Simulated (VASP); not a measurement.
# Sn (Im-3m) in VASP: a series of runs

The runs below take Sn through single point, relaxation of cell and atoms, with LDA, r2SCAN.

Program: VASP 6.6.1. These are calculated values, not measurements. Logs are shortened: lines on timing, memory, paths and dates and some standing lists are left out, and cuts for length are marked.

**1. The cell of the first run**

It takes space group Im-3m (No. 229, cubic). The conventional cell has a = 3.368 Å, b = 3.368 Å, c = 3.368 Å, α = 90.00°, β = 90.00°, γ = 90.00°. Within 3.8 Å of Sn (site symmetry m-3m) lie 14 Sn at 2.92 to 3.37 Å.

This isn't the form of Sn at room conditions, which is tetragonal (white tin).

**2. Single point, LDA (19.10 Å³/atom)**

The input, INCAR:

```
ALGO = Normal ; EDIFF = 1E-6
ENCUT = 500 ; GGA_COMPAT = False
ISIF = 2 ; ISMEAR = -1
LASPH = True ; LCHARG = False
LREAL = False ; LWAVE = False
NBANDS = 13 ; NELM = 120
PREC = Accurate ; SIGMA = 0.08
```

The input, KPOINTS:

```
k-points
0
Gamma
  14 14 14
```

The input, POSCAR:

```
Sn
1.0
   -1.6838738375      1.6838738375      1.6838738375
    1.6838738375     -1.6838738375      1.6838738375
    1.6838738375      1.6838738375     -1.6838738375
Sn
1
Direct
    0.0000000000      0.0000000000      0.0000000000
```

Potentials or basis: VASP PAW LDA potentials, release 64 (Sn_d).

Run with:

```bash
$ cat potpaw_LDA.64/Sn_d/POTCAR > POTCAR
$ mpirun -np 1 vasp_std > vasp.out
```

OUTCAR:

```text
EDIFF = 1E-6
   ENCUT = 500
   ISIF = 2
   ISMEAR = -1
   LASPH = True
   LREAL = False
   NELM = 120
   PREC = Accurate

 ion  position               nearest neighbor table
   1  0.000  0.000  0.000-

  LATTYP: Found a body centered cubic cell.
 ALAT       =     3.3677476750

  Lattice vectors:

 A1 = (  -1.6838738375,   1.6838738375,   1.6838738375)
 A2 = (   1.6838738375,  -1.6838738375,   1.6838738375)
 A3 = (   1.6838738375,   1.6838738375,  -1.6838738375)

Analysis of symmetry for initial positions (statically):
=====================================================================
 Subroutine PRICEL returns:
 Original cell was already a primitive cell.

 Routine SETGRP: Setting up the symmetry group for a
 body centered cubic supercell.

 Subroutine GETGRP returns: Found 48 space group operations
 (whereof 48 operations were pure point group operations)
 out of a pool of 48 trial point group operations.

The static configuration has the point symmetry O_h .

Analysis of symmetry for dynamics (positions and initial velocities):
=====================================================================
 Subroutine PRICEL returns:
 Original cell was already a primitive cell.

 Routine SETGRP: Setting up the symmetry group for a
 body centered cubic supercell.

 Subroutine GETGRP returns: Found 48 space group operations
 (whereof 48 operations were pure point group operations)
 out of a pool of 48 trial point group operations.

The dynamic configuration has the point symmetry O_h .

 Subroutine INISYM returns: Found 48 space group operations
 (whereof 48 operations are pure point group operations),
 and found     1 'primitive' translations

----------------------------------------------------------------------------------------

                                     Primitive cell

  volume of cell :      19.0980

  direct lattice vectors                    reciprocal lattice vectors
    -1.683873837  1.683873837  1.683873837     0.000000000  0.296934360  0.296934360
     1.683873837 -1.683873837  1.683873837     0.296934360  0.000000000  0.296934360
     1.683873837  1.683873837 -1.683873837     0.296934360  0.296934360  0.000000000

  length of vectors
     2.916555040  2.916555040  2.916555040     0.419928599  0.419928599  0.419928599

  position of ions in fractional coordinates (direct lattice)
     0.000000000  0.000000000  0.000000000

  ion indices of the primitive-cell ions
   primitive index   ion index
                 1           1

----------------------------------------------------------------------------------------

 KPOINTS: k-points

Automatic generation of k-mesh.
 Grid dimensions read from file:
 generate k-points for:   14   14   14

 Generating k-lattice:

  Cartesian coordinates                     Fractional coordinates (reciprocal lattice)
     0.000000000  0.021209597  0.021209597     0.071428571  0.000000000  0.000000000
     0.021209597  0.000000000  0.021209597     0.000000000  0.071428571  0.000000000
     0.021209597  0.021209597  0.000000000     0.000000000  0.000000000  0.071428571

  Length of vectors
     0.029994900  0.029994900  0.029994900

  Shift w.r.t. Gamma in fractional coordinates (k-lattice)
     0.000000000  0.000000000  0.000000000

 Subroutine IBZKPT returns following result:
 ===========================================

 Found    104 irreducible k-points:

 Following reciprocal coordinates:
            Coordinates               Weight
  0.000000  0.000000  0.000000      1.000000
  0.071429  0.000000  0.000000     12.000000
  0.142857  0.000000  0.000000     12.000000
  0.214286  0.000000  0.000000     12.000000
  0.285714  0.000000  0.000000     12.000000
  0.357143  0.000000  0.000000     12.000000
[... 16 lines left out ...]
  0.285714  0.285714  0.000000     24.000000
  0.357143  0.285714  0.000000     24.000000
 [... further k-points ...]
   k-points           NKPTS =    104   k-points in BZ     NKDIM =    104   number of bands    NBANDS=     13
   number of dos      NEDOS =    301   number of ions     NIONS =      1
   total plane-waves  NPLWV =  13824
   dimension x,y,z NGX =    24 NGY =   24 NGZ =   24
   dimension x,y,z NGXF=    48 NGYF=   48 NGZF=   48
   ions per type =               1
   NGX,Y,Z   is equivalent  to a cutoff of  13.68, 13.68, 13.68 a.u.
   NGXF,Y,Z  is equivalent  to a cutoff of  27.36, 27.36, 27.36 a.u.
 SYSTEM =  unknown system
   PREC   = accura    normal or accurate (medium, high low for compatibility)
   ISTART =      0    job   : 0-new  1-cont  2-samecut
   ICHARG =      2    charge: 1-file 2-atom 10-const
   ISPIN  =      1    spin polarized calculation?
   LNONCOLLINEAR =      F non collinear calculations
   LSORBIT =      F    spin-orbit coupling
   LASPH  =      T    aspherical Exc in radial PAW
   ENCUT  =  500.0 eV  36.75 Ry    6.06 a.u.   5.32  5.32  5.32*2*pi/ulx,y,z
   NELM   =    120;   NELMIN=  2; NELMDL= -5     # of ELM steps
   EDIFF  = 0.1E-05   stopping-criterion for ELM
   LREAL  =      F    real-space projection
   EDIFFG = 0.1E-04   stopping-criterion for IOM
   NSW    =      0    number of steps for IOM
   IBRION =     -1    ionic relax: 0-MD 1-quasi-New 2-CG
   NFREE  =      0    steps in history (QN), initial steepest desc. (CG)
   ISIF   =      2    stress and relaxation
   ISYM   =      2    0-nonsym 1-usesym 2-fastsym
   POTIM  = 0.5000    time-step for ionic-motion
   TEBEG  =    0.0;   TEEND  =   0.0 temperature during run
   PSTRESS=    0.0 pullay stress
   NELECT =      14.0000    total number of electrons
   NUPDOWN=      -1.0000    fix difference up-down
   EMIN   =  10.00;   EMAX   =-10.00  energy-range for DOS
   EFERMI =   0.00;   METHOD = LEGACY
   ISMEAR =    -1;   SIGMA  =   0.08  broadening in eV -4-tet -1-fermi 0-gaus
   EFERMI_NEDOS =   21; number of points for ismear=-14 and -15
   IALGO  =     38    algorithm
   IMIX   =      4    mixing-type and parameters
     AMIX     =   0.40;   BMIX     =  1.00
     AMIX_MAG =   1.60;   BMIX_MAG =  1.00
  volume/ion in A,a.u.               =      19.10       128.88
  Fermi-wavevector in a.u.,A,eV,Ry     =   1.476119  2.789460 29.646096  2.178927
  Thomas-Fermi vector in A             =   2.590685
   LORBIT       =      0    0 simple, 1 ext, 2 COOP (PROOUT), +10 PAW based schemes
   GGA     = CA    functional components
   LHFCALC =     F    Hartree Fock is set to
   AEXX    =    0.0000 exact exchange contribution
   IVDW    =     0    specifies the selected vdW correction
   LEPSILON=     F    determine dielectric tensor
   LRPA    =     F    only Hartree local field effects (RPA)
 non-spin polarized calculation
  energy-cutoff  :      500.00
  volume of cell :       19.10
 maximum number of plane-waves:       496
 NGX is ok and might be reduce to    24

 number of electron      13.9999999 magnetization

 Free energy of the ion-electron system (eV)
  ---------------------------------------------------
  ext. energy  EPLUGINS =         0.00000000
  ---------------------------------------------------
  free energy    TOTEN  =        -3.92797261 eV

  energy without entropy =       -3.91829459  energy(sigma->0) =       -3.92313360

 E-fermi :  12.9244     XC(G=0): -12.3757

 val. band max:       12.9122716679   @ k =   0.2857   0.2143   0.0000
 cond. band min:      12.9941367046   @ k =   0.2143   0.2143   0.0714
 fundamental gap:      0.0818650367
 Fermi energy:        12.9244034966

 k-point     1 :       0.0000    0.0000    0.0000
  band No.  band energies     occupation
      1      -8.9979      2.00000
      2      -8.9979      2.00000
      3      -8.9979      2.00000
      4      -8.6122      2.00000
      5      -8.6122      2.00000
      6      -1.2615      2.00000
      7      24.6360      0.00000
      8      24.6360      0.00000
      9      24.6360      0.00000
     10      25.6210      0.00000
     11      25.6210      0.00000
     12      25.6210      0.00000
     13      28.8324      0.00000

 k-point     2 :       0.0714    0.0000    0.0000
  band No.  band energies     occupation
      1      -9.0054      2.00000
      2      -8.9904      2.00000
      3      -8.9686      2.00000
      4      -8.6203      2.00000
      5      -8.6127      2.00000
      6      -1.1134      2.00000
      7      22.9611      0.00000
      8      23.8296      0.00000
      9      24.1511      0.00000
     10      25.1084      0.00000
     11      25.2622      0.00000
     12      25.6001      0.00000
     13      29.3049      0.00000

 k-point     3 :       0.1429    0.0000    0.0000
  band No.  band energies     occupation
      1      -9.0263      2.00000
      2      -8.9730      2.00000
      3      -8.8854      2.00000
      4      -8.6407      2.00000
      5      -8.6137      2.00000
      6      -0.6657      2.00000
      7      19.8909      0.00000
      8      22.3345      0.00000
      9      22.9815      0.00000
     10      24.5844      0.00000
     11      24.6099      0.00000
     12      26.0221      0.00000
     13      29.7439      0.00000
[... 305 lines left out ...]
 k-point    23 :       0.2857    0.2857    0.0000
  band No.  band energies     occupation
      1      -9.0744      2.00000
      2      -8.8537      2.00000
      3      -8.7097      2.00000
      4      -8.6290      2.00000
      5      -8.5199      2.00000
      6       5.9770      2.00000
      7       9.7638      2.00000
      8      10.8640      2.00000
      9      18.1571      0.00000
     10      26.1102      0.00000
     11      26.8905      0.00000
     12      29.8432      0.00000
     13      33.2613      0.00000

 k-point    24 :       0.3571    0.2857    0.0000
  band No.  band energies     occupation
      1      -9.0731      2.00000
      2      -8.8211      2.00000
      3      -8.7355      2.00000
      4      -8.6037      2.00000
      5      -8.5426      2.00000
      6       7.3959      2.00000
      7       8.4797      2.00000
      8      10.3147      2.00000
      9      18.0407      0.00000
     10      26.2924      0.00000
     11      27.5807      0.00000
     12      28.6983      0.00000
     13      33.2226      0.00000

 [... further k-points ...]

------------------------ aborting loop because EDIFF is reached ----------------------------------------

  FORCE on cell =-STRESS in cart. coord.  units (eV):
  Direction    XX          YY          ZZ          XY          YZ          ZX
  --------------------------------------------------------------------------------------
  -------------------------------------------------------------------------------------
  Total        4.1346541      4.1346541      4.1346541      0.0000000      0.0000000     -0.0000000
  in kB      346.8655134    346.8655134    346.8655134      0.0000000      0.0000000     -0.0000000
  external PRESSURE =     346.8655134 kB  Pullay stress =       0.0000000 kB

 VOLUME and BASIS-vectors are now :
 -----------------------------------------------------------------------------
  energy-cutoff  :      500.00
  volume of cell :       19.10
      direct lattice vectors                 reciprocal lattice vectors
    -1.683873837  1.683873837  1.683873837     0.000000000  0.296934360  0.296934360
     1.683873837 -1.683873837  1.683873837     0.296934360  0.000000000  0.296934360
     1.683873837  1.683873837 -1.683873837     0.296934360  0.296934360  0.000000000

 POSITION                                       TOTAL-FORCE (eV/Angst)
 -----------------------------------------------------------------------------------
      0.00000      0.00000      0.00000        -0.000000     -0.000000     -0.000000
 -----------------------------------------------------------------------------------
    total drift:                                0.000000      0.000000      0.000000

  FREE ENERGIE OF THE ION-ELECTRON SYSTEM (eV)
  ---------------------------------------------------
  free  energy   TOTEN  =        -3.9279726090 eV

  energy  without entropy=       -3.9182945871  energy(sigma->0) =       -3.92313360
```

Wall time 11 s (1 thread of Intel Xeon (Emerald Rapids), shared host); peak memory 0.14 GiB.

What came out:

```yaml
Free_energy: -3.9280 eV
Pressure: 34.7 GPa
Band_gap_on_the_k_mesh: zero (bands 7 and 8 overlap by 15.38 eV)
```

Levels at points of the mesh, in eV from the Fermi level:
```
           k point  band 5  band 6  band 7  band 8  band 9  band 10
(0.00, 0.00, 0.00)  -21.54  -14.19   11.71   11.71   11.71    12.70
(0.50, 0.00, 0.00)  -21.30   -6.92   -6.51    4.87    6.46     9.83
(0.50, 0.50, 0.50)  -21.36   -0.99   -0.99   -0.99   -0.10     3.95
```

Caveat: the cell stands under pressure; spin-orbit coupling is left out, which moves the levels of the heavy elements.

**3. Single point, LDA (19.10 Å³/atom)**

The input, INCAR:

```
SYSTEM = Sn
ALGO     = Normal         ! electronic algorithm
EDIFF    = 1E-6           ! SCF threshold, eV
ENCUT    = 500            ! plane-wave cutoff, eV
GGA      = CA             ! functional
GGA_COMPAT= .FALSE.      
ISIF     = 2              ! what is computed and relaxed
ISMEAR   = -1             ! smearing method
LASPH    = .TRUE.         ! aspherical terms in the spheres
LCHARG   = .FALSE.        ! write CHGCAR
LREAL    = .FALSE.        ! projectors in reciprocal space
LWAVE    = .FALSE.        ! write WAVECAR
NBANDS   = 13             ! bands
NELM     = 120            ! most SCF steps
PREC     = Accurate       ! precision mode
SIGMA    = 0.08           ! smearing width, eV
```

The input, KPOINTS:

```
k-points
0
G
  14 14 14
  0 0 0
```

POSCAR is that of step 2.

Potentials or basis: VASP PAW LDA potentials, release 64 (Sn_d).

Run with:

```bash
$ cat potpaw_LDA.64/Sn_d/POTCAR > POTCAR
$ mpirun -np 1 vasp_std > vasp.out
```

Run time: 14 s. Hardware: 1 thread of Intel Xeon 8481C, shared host; peak memory 0.14 GiB.

The run converged. Its results:

* Free energy: -3.9280 eV
* Pressure: 34.7 GPa
* Band gap on the k mesh: zero (bands 7 and 8 overlap by 15.38 eV)

Levels at points of the mesh, in eV from the Fermi level:
```tsv
k point	band 5	band 6	band 7	band 8	band 9	band 10
(0.00, 0.00, 0.00)	-21.54	-14.19	11.71	11.71	11.71	12.70
(0.50, 0.00, 0.00)	-21.30	-6.92	-6.51	4.87	6.46	9.83
(0.50, 0.50, 0.50)	-21.36	-0.99	-0.99	-0.99	-0.10	3.95
```

Caveat: the cell stands under pressure; spin-orbit coupling is left out, which moves the levels of the heavy elements.

**4. Single point, r2SCAN**

This run uses another cell than the first one, of 10.19 Å³/atom.

The input, POSCAR:

```
Sn
1.0
   -1.3655547753      1.3655547753      1.3655547753
    1.3655547753     -1.3655547753      1.3655547753
    1.3655547753      1.3655547753     -1.3655547753
Sn
1
Direct
    0.0000000000      0.0000000000      0.0000000000
```

The input, INCAR.step1:

```
SYSTEM = Sn
PREC = Accurate
ENCUT = 550
ISMEAR = -1
SIGMA = 0.08
LREAL = .FALSE.
LASPH = .TRUE.
NELM = 120
NBANDS = 13
GGA = PE
ALGO = Normal
EDIFF = 1E-5
LWAVE = .TRUE.
LCHARG = .FALSE.
GGA_COMPAT = .FALSE.
```

The input, INCAR.step2:

```
SYSTEM = Sn
PREC = Accurate
ENCUT = 550
EDIFF = 1E-6
ISMEAR = -1
SIGMA = 0.08
LREAL = .FALSE.
LASPH = .TRUE.
NELM = 120
ALGO = Normal
ISIF = 2
LWAVE = .FALSE.
LCHARG = .FALSE.
METAGGA = R2SCAN
LMIXTAU = .TRUE.
NBANDS = 13
ISTART = 1
GGA_COMPAT = .FALSE.
```

The input, KPOINTS:

```
regular mesh
0
G
  14 14 14
  0 0 0
```

Potentials or basis: VASP PAW PBE potentials, release 64 (Sn_d).

Run with:

```bash
$ cat potpaw_PBE.64/Sn_d/POTCAR > POTCAR
$ cp INCAR.step1 INCAR
$ mpirun -np 1 vasp_std > vasp.out
$ cp INCAR.step2 INCAR
$ mpirun -np 1 vasp_std > vasp.out
```

OUTCAR:

```text
SYSTEM = Sn
   PREC = Accurate
   ENCUT = 550
   EDIFF = 1E-6
   ISMEAR = -1
   LREAL = .FALSE.
   LASPH = .TRUE.
   NELM = 120
   ISIF = 2
   METAGGA = R2SCAN
   ISTART = 1

 ion  position               nearest neighbor table
   1  0.000  0.000  0.000-

  LATTYP: Found a body centered cubic cell.
 ALAT       =     2.7311095506

  Lattice vectors:

 A1 = (  -1.3655547753,   1.3655547753,   1.3655547753)
 A2 = (   1.3655547753,  -1.3655547753,   1.3655547753)
 A3 = (   1.3655547753,   1.3655547753,  -1.3655547753)

Analysis of symmetry for initial positions (statically):
=====================================================================
 Subroutine PRICEL returns:
 Original cell was already a primitive cell.

 Routine SETGRP: Setting up the symmetry group for a
 body centered cubic supercell.

 Subroutine GETGRP returns: Found 48 space group operations
 (whereof 48 operations were pure point group operations)
 out of a pool of 48 trial point group operations.

The static configuration has the point symmetry O_h .

[... 165 lines left out ...]
  band No.  band energies     occupation
      1       1.9721      2.00000
      2       1.9721      2.00000
      3       1.9721      2.00000
      4       3.7418      2.00000
      5       3.7418      2.00000
      6       4.1236      2.00000
      7      39.5728      0.00000
      8      39.5728      0.00000
      9      39.5728      0.00000
     10      50.3262      0.00000
     11      50.3262      0.00000
     12      51.7064      0.00000
     13      51.7064      0.00000
[... 354 lines left out ...]
  band No.  band energies     occupation
      1       1.2037      2.00000
      2       2.2271      2.00000
      3       2.7751      2.00000
      4       3.7828      2.00000
      5       4.0268      2.00000
      6      19.9147      2.00000
      7      21.7457      2.00000
      8      24.4322      2.00000
      9      35.7946      0.00000
     10      44.3190      0.00000
     11      45.5661      0.00000
     12      55.6282      0.00000
     13      57.8821      0.00000

 [... further k-points ...]

------------------------ aborting loop because EDIFF is reached ----------------------------------------

  FORCE on cell =-STRESS in cart. coord.  units (eV):
  Direction    XX          YY          ZZ          XY          YZ          ZX
  --------------------------------------------------------------------------------------
  -------------------------------------------------------------------------------------
  Total       34.0319031     34.0319031     34.0319031      0.0000000      0.0000000      0.0000000
  in kB     5353.1504704   5353.1504704   5353.1504704      0.0000000      0.0000000      0.0000000
  external PRESSURE =    5353.1504704 kB  Pullay stress =       0.0000000 kB

 VOLUME and BASIS-vectors are now :
 -----------------------------------------------------------------------------
  energy-cutoff  :      550.00
  volume of cell :       10.19
      direct lattice vectors                 reciprocal lattice vectors
    -1.365554775  1.365554775  1.365554775     0.000000000  0.366151552  0.366151552
     1.365554775 -1.365554775  1.365554775     0.366151552  0.000000000  0.366151552
     1.365554775  1.365554775 -1.365554775     0.366151552  0.366151552  0.000000000

 POSITION                                       TOTAL-FORCE (eV/Angst)
 -----------------------------------------------------------------------------------
      0.00000      0.00000      0.00000        -0.000000      0.000000     -0.000000
 -----------------------------------------------------------------------------------
    total drift:                                0.000000      0.000000      0.000000

  FREE ENERGIE OF THE ION-ELECTRON SYSTEM (eV)
  ---------------------------------------------------
  free  energy   TOTEN  =       -13.5013783218 eV

  energy  without entropy=      -13.4957563583  energy(sigma->0) =      -13.49856734
```

OUTCAR.step1:

```text
SYSTEM = Sn
   PREC = Accurate
   ENCUT = 550
   ISMEAR = -1
   LREAL = .FALSE.
   LASPH = .TRUE.
[... 600 lines left out ...]
 -----------------------------------------------------------------------------------
      0.00000      0.00000      0.00000        -0.000000     -0.000000     -0.000000
 -----------------------------------------------------------------------------------
    total drift:                                0.000000      0.000000     -0.000000

  FREE ENERGIE OF THE ION-ELECTRON SYSTEM (eV)
  ---------------------------------------------------
  free  energy   TOTEN  =         7.2972834966 eV

  energy  without entropy=        7.3030609566  energy(sigma->0) =        7.30017223
```

It took 44 s on 1 thread of Intel Xeon (Emerald Rapids), shared host; peak memory 0.13 GiB.

What came out:

- Free energy: -13.5014 eV
- Pressure: 535.3 GPa
- Band gap on the k mesh: zero (bands 7 and 8 overlap by 16.14 eV)

Caveat: the cell stands under pressure; the PAW data sets were made with another functional, which shifts forces and pressure a little; spin-orbit coupling is left out, which moves the levels of the heavy elements.

[end of part 1 of 2]

The gap in the log of VASP goes by the Fermi energy; the results here count the filled bands.